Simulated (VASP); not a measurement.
# MgTe (P6_3mc) in VASP: relaxation of cell and atoms with HSE06

Aim: the relaxation of cell and atoms of MgTe with HSE06.

Everything below comes from runs of VASP 6.6.1. Logs are shortened: lines on timing, memory, paths and dates and some standing lists are left out, and cuts for length are marked.

## 1. The cell of the first run

The structure is hexagonal, space group P6_3mc (No. 186). Conventional cell: a = 4.578 Å, b = 4.578 Å, c = 7.455 Å, α = 90.00°, β = 90.00°, γ = 120.00°. Within 3.7 Å of Mg (site symmetry 3m) lie 4 Te at 2.80 Å. Te (site symmetry 3m) has 4 Mg at 2.80 Å within 3.7 Å.

## 2. Relaxation of cell and atoms, HSE06

Input file POSCAR:

```
MgTe
1.0
    4.5777324796      0.0000000000      0.0000000000
   -2.2888662398      3.9644326191      0.0000000000
    0.0000000000      0.0000000000      7.4548284134
Mg Te
2 2
Direct
    0.3333333333      0.6666666667      0.9968886101
    0.6666666667      0.3333333333      0.4968886101
    0.3333333333      0.6666666667      0.3731113899
    0.6666666667      0.3333333333      0.8731113899
```

Input file INCAR.step1:

```
PREC = Accurate ; ENCUT = 600
EDIFF = 1E-5 ; ISMEAR = -1
SIGMA = 0.02 ; LREAL = F
LASPH = T ; NELM = 120
ALGO = Normal ; LWAVE = T
LCHARG = F ; GGA = PE
NBANDS = 16 ; GGA_COMPAT = F
IBRION = 2 ; ISIF = 3
EDIFFG = -0.005 ; NELMIN = 4
NSW = 100 ; KPAR = 4
```

Input file INCAR.step2:

```
PREC = Accurate ; ENCUT = 600
EDIFF = 1E-7 ; ISMEAR = -1
SIGMA = 0.02 ; LREAL = F
LASPH = T ; NELM = 120
ALGO = Normal ; ISIF = 3
LWAVE = F ; LCHARG = F
GGA = PE ; LHFCALC = T
HFSCREEN = 0.2079 ; PRECFOCK = Normal
IBRION = 2 ; NSW = 80
EDIFFG = -0.005 ; ISTART = 1
GGA_COMPAT = F ; NELMIN = 4
KPAR = 4
```

Input file KPOINTS:

```
regular mesh
0
Gamma
  6 6 2
```

Potentials or basis: VASP PAW PBE potentials, release 64 (Mg, Te).

On the command line:

```
cat potpaw_PBE.64/Mg/POTCAR potpaw_PBE.64/Te/POTCAR > POTCAR
cp INCAR.step1 INCAR
mpirun -np 4 vasp_std > vasp.out
cp INCAR.step2 INCAR
mpirun -np 4 vasp_std > vasp.out
```

OUTCAR:

```text
PREC = Accurate
   ENCUT = 600
   EDIFF = 1E-7
   ISMEAR = -1
   LREAL = F
   LASPH = T
   NELM = 120
   ISIF = 3
   GGA = PE
   LHFCALC = T
   HFSCREEN = 0.2079
   PRECFOCK = Normal
   IBRION = 2
   NSW = 80
   EDIFFG = -0.005
   ISTART = 1
   NELMIN = 4

 ion  position               nearest neighbor table
   1  0.333  0.667  0.997-   4 2.80   4 2.80   4 2.80   3 2.80
   2  0.667  0.333  0.497-   3 2.80   3 2.80   3 2.80   4 2.80
   3  0.333  0.667  0.373-   2 2.80   2 2.80   2 2.80   1 2.80
   4  0.667  0.333  0.873-   1 2.80   1 2.80   1 2.80   2 2.80

  LATTYP: Found a hexagonal cell.
 ALAT       =     4.5777324796
 C/A-ratio  =     1.6284980493

  Lattice vectors:

 A1 = (   4.5777324796,   0.0000000000,   0.0000000000)
 A2 = (  -2.2888662398,   3.9644326191,   0.0000000000)
 A3 = (   0.0000000000,   0.0000000000,   7.4548284134)

Analysis of symmetry for initial positions (statically):
=====================================================================
 Subroutine PRICEL returns:
 Original cell was already a primitive cell.

 Routine SETGRP: Setting up the symmetry group for a
 hexagonal supercell.

 Subroutine GETGRP returns: Found 12 space group operations
 (whereof  6 operations were pure point group operations)
 out of a pool of 24 trial point group operations.

The static configuration has the point symmetry C_3v.
 The point group associated with its full space group is C_6v.

Analysis of symmetry for dynamics (positions and initial velocities):
=====================================================================
 Subroutine PRICEL returns:
 Original cell was already a primitive cell.

 Routine SETGRP: Setting up the symmetry group for a
 hexagonal supercell.

 Subroutine GETGRP returns: Found 12 space group operations
 (whereof  6 operations were pure point group operations)
 out of a pool of 24 trial point group operations.

The dynamic configuration has the point symmetry C_3v.
 The point group associated with its full space group is C_6v.

 Subroutine INISYM returns: Found 12 space group operations
 (whereof  6 operations are pure point group operations),
 and found     1 'primitive' translations

----------------------------------------------------------------------------------------

                                     Primitive cell

  volume of cell :     135.2911

  direct lattice vectors                    reciprocal lattice vectors
     4.577732480  0.000000000  0.000000000     0.218448764  0.126121452  0.000000000
    -2.288866240  3.964432619  0.000000000     0.000000000  0.252242905  0.000000000
     0.000000000  0.000000000  7.454828413     0.000000000  0.000000000  0.134141250

  length of vectors
     4.577732480  4.577732480  7.454828413     0.252242905  0.252242905  0.134141250

  position of ions in fractional coordinates (direct lattice)
     0.333333333  0.666666667  0.996888610
     0.666666667  0.333333333  0.496888610
     0.333333333  0.666666667  0.373111390
     0.666666667  0.333333333  0.873111390

  ion indices of the primitive-cell ions
   primitive index   ion index
                 1           1
                 2           2
                 3           3
                 4           4

----------------------------------------------------------------------------------------

 KPOINTS: regular mesh

Automatic generation of k-mesh.
 Grid dimensions read from file:
 generate k-points for:    6    6    2

 Generating k-lattice:

  Cartesian coordinates                     Fractional coordinates (reciprocal lattice)
     0.036408127  0.021020242  0.000000000     0.166666667  0.000000000  0.000000000
     0.000000000  0.042040484  0.000000000     0.000000000  0.166666667  0.000000000
     0.000000000  0.000000000  0.067070625     0.000000000  0.000000000  0.500000000

  Length of vectors
     0.042040484  0.042040484  0.067070625

  Shift w.r.t. Gamma in fractional coordinates (k-lattice)
     0.000000000  0.000000000  0.000000000

 Subroutine IBZKPT returns following result:
 ===========================================

 Found     14 irreducible k-points:

 Following reciprocal coordinates:
            Coordinates               Weight
  0.000000  0.000000  0.000000      1.000000
  0.166667  0.000000  0.000000      6.000000
  0.333333 -0.000000  0.000000      6.000000
  0.500000  0.000000  0.000000      3.000000
  0.166667  0.166667  0.000000      6.000000
  0.333333  0.166667  0.000000     12.000000
  0.333333  0.333333  0.000000      2.000000
  0.000000  0.000000  0.500000      1.000000
  0.166667  0.000000  0.500000      6.000000
  0.333333 -0.000000  0.500000      6.000000
  0.500000  0.000000  0.500000      3.000000
  0.166667  0.166667  0.500000      6.000000
  0.333333  0.166667  0.500000     12.000000
  0.333333  0.333333  0.500000      2.000000
   k-points           NKPTS =     14   k-points in BZ     NKDIM =     72   number of bands    NBANDS=     12
   number of dos      NEDOS =    301   number of ions     NIONS =      4
   total plane-waves  NPLWV =  96000
   dimension x,y,z NGX =    40 NGY =   40 NGZ =   60
   dimension x,y,z NGXF=    80 NGYF=   80 NGZF=  120
   ions per type =               2   2
   NGX,Y,Z   is equivalent  to a cutoff of  14.53, 14.53, 13.38 a.u.
   NGXF,Y,Z  is equivalent  to a cutoff of  29.05, 29.05, 26.76 a.u.
 SYSTEM =  unknown system
   PREC   = accura    normal or accurate (medium, high low for compatibility)
   ISTART =      1    job   : 0-new  1-cont  2-samecut
   ICHARG =      0    charge: 1-file 2-atom 10-const
   ISPIN  =      1    spin polarized calculation?
   LNONCOLLINEAR =      F non collinear calculations
   LSORBIT =      F    spin-orbit coupling
   LASPH  =      T    aspherical Exc in radial PAW
   ENCUT  =  600.0 eV  44.10 Ry    6.64 a.u.   9.14  9.14 14.89*2*pi/ulx,y,z
   NELM   =    120;   NELMIN=  4; NELMDL=  0     # of ELM steps
   EDIFF  = 0.1E-06   stopping-criterion for ELM
   LREAL  =      F    real-space projection
   EDIFFG = -.5E-02   stopping-criterion for IOM
   NSW    =     80    number of steps for IOM
   IBRION =      2    ionic relax: 0-MD 1-quasi-New 2-CG
   NFREE  =      1    steps in history (QN), initial steepest desc. (CG)
   ISIF   =      3    stress and relaxation
   ISYM   =      3    0-nonsym 1-usesym 2-fastsym
   POTIM  = 0.5000    time-step for ionic-motion
   TEBEG  =    0.0;   TEEND  =   0.0 temperature during run
   PSTRESS=    0.0 pullay stress
   NELECT =      16.0000    total number of electrons
   NUPDOWN=      -1.0000    fix difference up-down
   EMIN   =  10.00;   EMAX   =-10.00  energy-range for DOS
   EFERMI =   0.00;   METHOD = LEGACY
   ISMEAR =    -1;   SIGMA  =   0.02  broadening in eV -4-tet -1-fermi 0-gaus
   EFERMI_NEDOS =   21; number of points for ismear=-14 and -15
   IALGO  =     38    algorithm
   IMIX   =      1    mixing-type and parameters
     AMIX     =   0.40;   BMIX     =  1.00
     AMIX_MAG =   1.60;   BMIX_MAG =  1.00
  volume/ion in A,a.u.               =      33.82       228.25
  Fermi-wavevector in a.u.,A,eV,Ry     =   0.803573  1.518532  8.785676  0.645729
  Thomas-Fermi vector in A             =   1.911465
   LORBIT       =      0    0 simple, 1 ext, 2 COOP (PROOUT), +10 PAW based schemes
   GGA     = PE    functional components
   LHFCALC =     T    Hartree Fock is set to
   PRECFOCK=normal    Normal, Fast or Accurate (Low or Medium for compatibility)
   ENCUT4O =  -1.0   cutoff for four orbital integrals eV
   NKREDX  =     1    reduce k-point grid by
   NKREDY  =     1    reduce k-point grid by
   NKREDZ  =     1    reduce k-point grid by
   AEXX    =    0.2500 exact exchange contribution
   HFSCREEN=    0.2079 screening length (either q_TF or 0.3 A-1)
   HFSCREENC=   0.2079 screening length for correlation (either q_TF or 0.3 A-1)
   ENCUTFOCK=  -1.0 apply spherical cutoff to Coloumb kernel
   IVDW    =     0    specifies the selected vdW correction
   LEPSILON=     F    determine dielectric tensor
   LRPA    =     F    only Hartree local field effects (RPA)
 conjugate gradient relaxation of ions
 non-spin polarized calculation
  energy-cutoff  :      600.00
  volume of cell :      135.29
 maximum number of plane-waves:      4534
 NGX is ok and might be reduce to    40

--------------------------------------- Ionic step        1  -------------------------------------------

 number of electron      16.0000000 magnetization

 Free energy of the ion-electron system (eV)
  ---------------------------------------------------
  ext. energy  EPLUGINS =         0.00000000
  ---------------------------------------------------
  free energy    TOTEN  =       -15.12181614 eV

  energy without entropy =      -15.12181614  energy(sigma->0) =      -15.12181614

------------------------ aborting loop because EDIFF is reached ----------------------------------------

  FORCE on cell =-STRESS in cart. coord.  units (eV):
  Direction    XX          YY          ZZ          XY          YZ          ZX
  --------------------------------------------------------------------------------------
  -------------------------------------------------------------------------------------
  Total       -0.1939881     -0.1939881     -0.2125910      0.0000000      0.0000000      0.0000000
  in kB       -2.2972937     -2.2972937     -2.5175978      0.0000000      0.0000000      0.0000000
  external PRESSURE =      -2.3707284 kB  Pullay stress =       0.0000000 kB

 VOLUME and BASIS-vectors are now :
 -----------------------------------------------------------------------------
  energy-cutoff  :      600.00
  volume of cell :      135.29
      direct lattice vectors                 reciprocal lattice vectors
     4.577732480  0.000000000  0.000000000     0.218448764  0.126121452  0.000000000
    -2.288866240  3.964432619  0.000000000     0.000000000  0.252242905  0.000000000
     0.000000000  0.000000000  7.454828413     0.000000000  0.000000000  0.134141250
[... 39 lines left out ...]
 POSITION                                       TOTAL-FORCE (eV/Angst)
 -----------------------------------------------------------------------------------
     -0.00000      2.63677      7.41249         0.000000      0.000000     -0.002866
      2.28351      1.31839      3.69463         0.000000      0.000000     -0.002866
     -0.00000      2.63677      2.77444        -0.000000     -0.000000      0.002866
      2.28351      1.31839      6.49230         0.000000     -0.000000      0.002866
 -----------------------------------------------------------------------------------
    total drift:                                0.000000     -0.000000     -0.000136

  FREE ENERGIE OF THE ION-ELECTRON SYSTEM (eV)
  ---------------------------------------------------
  free  energy   TOTEN  =       -15.1224568723 eV

  energy  without entropy=      -15.1224568723  energy(sigma->0) =      -15.12245687

--------------------------------------- Ionic step        3  -------------------------------------------

 number of electron      16.0000000 magnetization

 Free energy of the ion-electron system (eV)
  ---------------------------------------------------
  ext. energy  EPLUGINS =         0.00000000
  ---------------------------------------------------
  free energy    TOTEN  =       -15.12246729 eV

  energy without entropy =      -15.12246729  energy(sigma->0) =      -15.12246729

 E-fermi :   1.8320     XC(G=0):  -6.6065

 val. band max:        1.3683821809   @ k =   0.0000   0.0000   0.0000
 cond. band min:       4.6056733732   @ k =   0.0000   0.0000   0.0000
 fundamental gap:      3.2372911923
 Fermi energy:         1.8320378031

 k-point     1 :       0.0000    0.0000    0.0000
  band No.  band energies     occupation
      1      -9.7866      2.00000
      2      -9.0975      2.00000
      3      -2.1657      2.00000
      4       0.8371      2.00000
      5       0.8371      2.00000
      6       1.3681      2.00000
      7       1.3681      2.00000
      8       1.3684      2.00000
      9       4.6057      0.00000
     10       5.1488      0.00000
     11       7.5581      0.00000
     12       7.5581      0.00000

 k-point     2 :       0.1667    0.0000    0.0000
  band No.  band energies     occupation
      1      -9.6547      2.00000
      2      -9.0255      2.00000
      3      -1.9754      2.00000
      4      -0.0570      2.00000
      5       0.3987      2.00000
      6       0.5898      2.00000
      7       1.2293      2.00000
      8       1.2545      2.00000
      9       5.5357      0.00000
     10       5.9019      0.00000
     11       7.2655      0.00000
     12       7.8688      0.00000
[... 200 lines left out ...]
 POSITION                                       TOTAL-FORCE (eV/Angst)
 -----------------------------------------------------------------------------------
     -0.00000      2.63744      7.41455         0.000000     -0.000000     -0.002794
      2.28409      1.31872      3.69566         0.000000     -0.000000     -0.002794
     -0.00000      2.63744      2.77520        -0.000000      0.000000      0.002794
      2.28409      1.31872      6.49409         0.000000     -0.000000      0.002794
 -----------------------------------------------------------------------------------
    total drift:                                0.000000     -0.000000     -0.000126

  FREE ENERGIE OF THE ION-ELECTRON SYSTEM (eV)
  ---------------------------------------------------
  free  energy   TOTEN  =       -15.1224672927 eV

  energy  without entropy=      -15.1224672927  energy(sigma->0) =      -15.12246729

 reached required accuracy - stopping structural energy minimisation
```

Run time: 47 min. Hardware: 4 MPI ranks of Oxide Virtual Turin-like, shared host; peak memory 0.44 GiB.

What came out:

```yaml
Free_energy: -15.1225 eV
Relaxed_volume: 33.60 Å³/atom
Relaxed_cell: a = 4.568 Å, b = 4.568 Å, c = 7.438 Å, α = 90.00°, β = 90.00°, γ = 120.00°
Space_group_after_relaxing_to_0.1_Å: P6_3mc (No. 186)
Energy_gained_by_relaxing: 0.2 meV/atom
Ionic_steps: 3
Pressure_after_relaxing: 0.0 GPa
Band_gap_on_the_k_mesh: 3.24 eV
```

Forces in eV/Å, atoms in the order of the input:
```
Mg   0.000  0.000 -0.003
Mg   0.000  0.000 -0.003
Te   0.000  0.000  0.003
Te   0.000  0.000  0.003
```

The path:
| step | energy change (eV) | largest force (eV/Å) | pressure (GPa) | volume (Å³) |
| --- | --- | --- | --- | --- |
| 1 | 0.0000 | 0.0019 | -0.24 | 135.29 |
| 2 | -0.0006 | 0.0029 | 0.03 | 134.31 |
| 3 | -0.0007 | 0.0028 | 0.00 | 134.42 |

Final structure:
```
CELL_PARAMETERS angstrom
4.56818 0.00000 0.00000
-2.28409 3.95616 0.00000
0.00000 0.00000 7.43778
ATOMIC_POSITIONS crystal
Mg 0.33333 0.66667 0.99688
Mg 0.66667 0.33333 0.49688
Te 0.33333 0.66667 0.37312
Te 0.66667 0.33333 0.87312
```

Levels at points of the mesh, in eV from the valence-band top:
| k point | band 5 | band 6 | band 7 | band 8 | band 9 | band 10 | band 11 | band 12 |
| --- | --- | --- | --- | --- | --- | --- | --- | --- |
| (0.00, 0.00, 0.00) | -0.53 | 0.00 | 0.00 | 0.00 | 3.24 | 3.78 | 6.19 | 6.19 |
| (0.50, 0.00, 0.00) | -2.12 | -1.33 | -1.06 | -0.48 | 3.94 | 4.70 | 5.07 | 6.39 |
| (0.00, 0.00, 0.50) | -0.28 | -0.28 | -0.28 | -0.28 | 4.28 | 4.28 | 6.45 | 6.45 |
| (0.50, 0.00, 0.50) | -0.96 | -0.96 | -0.95 | -0.95 | 4.00 | 4.00 | 5.10 | 5.10 |

Caveat: the k points lie up to 0.42 Å⁻¹ apart in the final cell; the PAW data sets were made with another functional, which shifts forces and pressure a little; spin-orbit coupling is left out, which moves the levels of the heavy elements.
